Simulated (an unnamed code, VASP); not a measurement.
## Two plane-wave programs on MgSe

```
Mg Se
1.0
     0.00000    2.97354    2.97354
     2.97354    0.00000    2.97354
     2.97354    2.97354    0.00000
Mg Se
1 1
Direct
  0.00000 0.00000 0.00000
  0.25000 0.25000 0.25000
```

Alike in both runs: task single point; functional r2SCAN; k mesh 6 × 6 × 6; no spin polarisation.

|  | VASP | unnamed code |
| --- | --- | --- |
| version | VASP 6.6.1 | unnamed code |
| potentials or method | VASP PAW PBE potentials, release 64 (Mg, Se) | plane waves, PAW |
| plane-wave cutoff (eV) | 660 | 500 |
| occupations | gaussian, width 0.01 eV | fixed |
| valence electrons in the cell | 8 | 26 |

|  | VASP | unnamed code | unnamed code less VASP |
| --- | --- | --- | --- |
| gap on the k mesh at the Fermi level (eV) | 3.32 | 3.33 | +0.016 |
| pressure (GPa) | -0.2 | 0.0 | +0.21 |

VASP's potentials were made for PBE, not for r2SCAN. VASP's potentials hold 8 valence electrons a cell and the unnamed code's 26, so a difference there can come from the potentials and not from the codes.

Run times:

|  | VASP | unnamed code |
| --- | --- | --- |
| wall time | not given | 2.3 s |
| run on | 1 core | 2 threads |
| processor | AMD EPYC 9R45 (Zen 5) | Arm Neoverse V1 |
| launch command | `mpirun -np 1 vasp_std > vasp.out` | `dft run input.yaml --threads 2 --pin off --max-ram 2764MiB --backend cpu --events-out ev --progress --plain --runs-dir out` |

Each time is that of a single run on a host shared with other jobs, which can slow it. A time includes anything else that the run computed. The unnamed code was a development build.
